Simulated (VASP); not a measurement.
Set up this calculation in VASP 6.6.1, as the native input.

```yaml
Task: G0W0 quasiparticle levels
Functional: PBE
Potentials_or_basis: VASP PAW PBE potentials, release 64 (Al_GW, As_GW)
Cutoff: 500 eV
k_mesh: 4 × 4 × 4
Occupations: gaussian, width 0.01 eV
Spin: no spin polarisation
Dipole_correction: no
GW_scheme: G0W0
GW_iterations: 1
Cutoff_of_the_response_function: 150
Frequency_points: 96
Empty_bands: 220
Further_INCAR_settings: ALGO = EVGW0; EDIFF = 1e-08; NBANDS = 224
```

The system is AlAs.

```
CELL_PARAMETERS angstrom
0.00000 2.98087 2.98087
2.98087 0.00000 2.98087
2.98087 2.98087 0.00000
ATOMIC_POSITIONS crystal
Al 0.00000 0.00000 0.00000
As 0.25000 0.25000 0.25000
```

These files were run (other wordings do the same):

POSCAR

```
AlAs
1.0
    0.0000000000      2.9808708697      2.9808708697
    2.9808708697      0.0000000000      2.9808708697
    2.9808708697      2.9808708697      0.0000000000
Al As
1 1
Direct
    0.0000000000      0.0000000000      0.0000000000
    0.2500000000      0.2500000000      0.2500000000
```

INCAR.step1

```
SYSTEM = AlAs
PREC = Accurate
ENCUT = 500
EDIFF = 1E-8
ISMEAR = 0
SIGMA = 0.01
LREAL = .False.
LASPH = .True.
NELM = 60
ALGO = Normal
LWAVE = .True.
LCHARG = .False.
GGA = PE
```

INCAR.step2

```
SYSTEM = AlAs
PREC = Accurate
ENCUT = 500
EDIFF = 1E-8
ISMEAR = 0
SIGMA = 0.01
LREAL = .False.
LASPH = .True.
NELM = 1
ALGO = Exact
LWAVE = .True.
LCHARG = .False.
GGA = PE
NBANDS = 224
LOPTICS = .True.
ISTART = 1
```

INCAR.step3

```
SYSTEM = AlAs
PREC = Accurate
ENCUT = 500
EDIFF = 1E-8
ISMEAR = 0
SIGMA = 0.01
LREAL = .False.
LASPH = .True.
ALGO = EVGW0
LWAVE = .False.
LCHARG = .False.
GGA = PE
NELMGW = 1
NBANDS = 224
ENCUTGW = 150.0
NOMEGA = 96
PRECFOCK = Fast
ISTART = 1
NBANDSGW = 12
OMEGAMAX = 20
```

KPOINTS

```
Automatic mesh
0
Gamma
  4 4 4
  0 0 0
```

Potentials or basis: VASP PAW PBE potentials, release 64 (Al_GW, As_GW).

Run with:

```sh
$ cat potpaw_PBE.64/Al_GW/POTCAR potpaw_PBE.64/As_GW/POTCAR > POTCAR
$ cp INCAR.step1 INCAR
$ mpirun -np 1 vasp_std > vasp.out
$ cp INCAR.step2 INCAR
$ mpirun -np 1 vasp_std > vasp.out
$ cp INCAR.step3 INCAR
$ mpirun -np 1 vasp_std > vasp.out
```

It gave:

The quasiparticle gap is 1.68 eV. The least direct quasiparticle gap is 1.68 eV. The band gap of the starting levels on the mesh is 0.87 eV and the least direct gap of the starting levels on the mesh is 0.87 eV.

Caveat: the k points lie up to 0.46 Å⁻¹ apart; bands, screening cutoff and mesh are small and nothing is extrapolated, so the quasiparticle values aren't converged.

Wall time 8.6 min on 1 thread of Intel Xeon 8259CL, on a shared host, peak memory 0.64 GiB.
